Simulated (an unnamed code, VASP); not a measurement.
One calculation of MgO, two programs

```
Mg O
1.0
     0.00000    2.08033    2.08033
     2.08033    0.00000    2.08033
     2.08033    2.08033    0.00000
Mg O
1 1
Cartesian
  0.0000 0.0000 0.0000
  2.0803 2.0803 2.0803
```

Alike in both runs: functional LDA; k mesh 8 × 8 × 8; occupations gaussian, width 0.02 eV; no spin polarisation.

The unnamed code relaxed the structure, and its values are those at the end. VASP's run is a single point on that final structure, the one shown.

|  | VASP | unnamed code |
| --- | --- | --- |
| version | VASP 6.6.1 | unnamed code |
| potentials or method | VASP PAW LDA potentials, release 64 (Mg, O), cutoff 600 eV | scalar-relativistic, plane waves, PAW |
| valence electrons in the cell | 8 | 16 |

```csv
,VASP,unnamed code,unnamed code less VASP
gap on the k mesh at the Fermi level (eV),5.03,5.03,+0.003
least direct gap on the mesh (eV),5.03,5.03,+0.003
pressure (GPa),-2.1,0.0,+2.13
```

LDA's correlation is that of Perdew and Zunger in VASP and of Perdew and Wang (1992) in the unnamed code. VASP's potentials hold 8 valence electrons a cell and the unnamed code's 16, so a difference there can come from the potentials and not from the codes.

Cost of the runs:

- unnamed code: 2.5 s of wall time on 4 threads of an Intel Xeon Platinum 8375C (Ice Lake), started by `dft run input.yaml --threads 4 --pin off --max-ram 10240MiB --backend cpu --events-out ev --progress --plain --runs-dir out`.

Each run was timed once on a shared host, so it is rough. The unnamed code's time covers its whole relaxation, of 7 steps. The unnamed code was a development build.
